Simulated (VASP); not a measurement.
Input of a VASP 6.6.1 run:

Contents of INCAR:

```
PREC = Accurate
ENCUT = 600
EDIFF = 1E-6
ISMEAR = 0
SIGMA = 0.1
LREAL = F
LASPH = T
NELM = 80
ALGO = Fast
ISIF = 3
LWAVE = F
LCHARG = F
GGA = PE
IBRION = 2
NSW = 100
EDIFFG = -0.01
```

The input KPOINTS:

```
regular mesh
0
Gamma
  8 8 8
```

POSCAR

```
InGaPb3
1.0
    5.8165003561      0.0000000000      0.0000000000
    0.0000000000      5.8165003561      0.0000000000
    0.0000000000      0.0000000000      5.8165003561
In Ga Pb
1 1 3
Direct
    0.5000000000      0.5000000000      0.5000000000
    0.0000000000      0.0000000000      0.0000000000
    0.0000000000      0.5000000000      0.5000000000
    0.5000000000      0.0000000000      0.5000000000
    0.5000000000      0.5000000000      0.0000000000
```

Potentials or basis: VASP PAW PBE potentials, release 64 (In_d, Ga_d, Pb_d).

Launch:

```console
$ cat potpaw_PBE.64/In_d/POTCAR potpaw_PBE.64/Ga_d/POTCAR potpaw_PBE.64/Pb_d/POTCAR > POTCAR
$ mpirun -np 1 vasp_std > vasp.out
```

(1) Predict the relaxed cell.

(2) Predict the band gap on the k mesh.

Results:

(1) a = 5.836 Å, b = 5.836 Å, c = 5.836 Å, α = 90.00°, β = 90.00°, γ = 90.00°.

(2) zero (bands 34 and 35 overlap by 2.86 eV).

Caveat: spin-orbit coupling is left out, which moves the levels of the heavy elements.

Run time: the PBE cell relaxation behind this (5 atoms in its input) took 6.3 min of wall time on one MPI rank of Intel Xeon 6975P-C (Granite Rapids). The host was shared, so the time is rough.
